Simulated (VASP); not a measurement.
The system is PbS.

```xyz
2
Lattice="2.1127 1.2197 3.4519 -2.1127 1.2197 3.4519 0.0000 -2.4395 3.4519" Properties=species:S:1:pos:R:3 pbc="T T T"
Pb    0.0000    0.0000   10.1545
S     0.0000    0.0000    4.9193
```

Base run:

```yaml
Program: VASP 6.6.1
Functional: BLYP
Potentials_or_basis: VASP PAW PBE potentials, release 64 (Pb_d, S)
Cutoff: 500 eV
k_mesh: 7 × 7 × 7
Occupations: gaussian, width 0.01 eV
Spin: no spin polarisation
```

Its results: pressure 4.4 GPa.

The run is repeated on the same cell with these changes: functional from BLYP to LDA; potentials or basis from VASP PAW PBE potentials, release 64 (Pb_d, S) to VASP PAW LDA potentials, release 64 (Pb_d, S). What comes out?

Pressure -3.7 GPa.

Caveats: the cell stands under pressure (at least some runs); the PAW data sets were made with another functional, which shifts forces and pressure a little (at least some runs); the cell stands under tension (at least some runs).

Wall times with 2 atoms in the input: LDA single point, 30 s; BLYP single point, 43 s. They ran on one MPI rank of AMD EPYC 7R43 (Zen 3). Launch command: `mpirun -np 1 vasp_std > vasp.out`. The times give a sense of scale, and aren't a controlled comparison. The hosts were shared with other jobs.
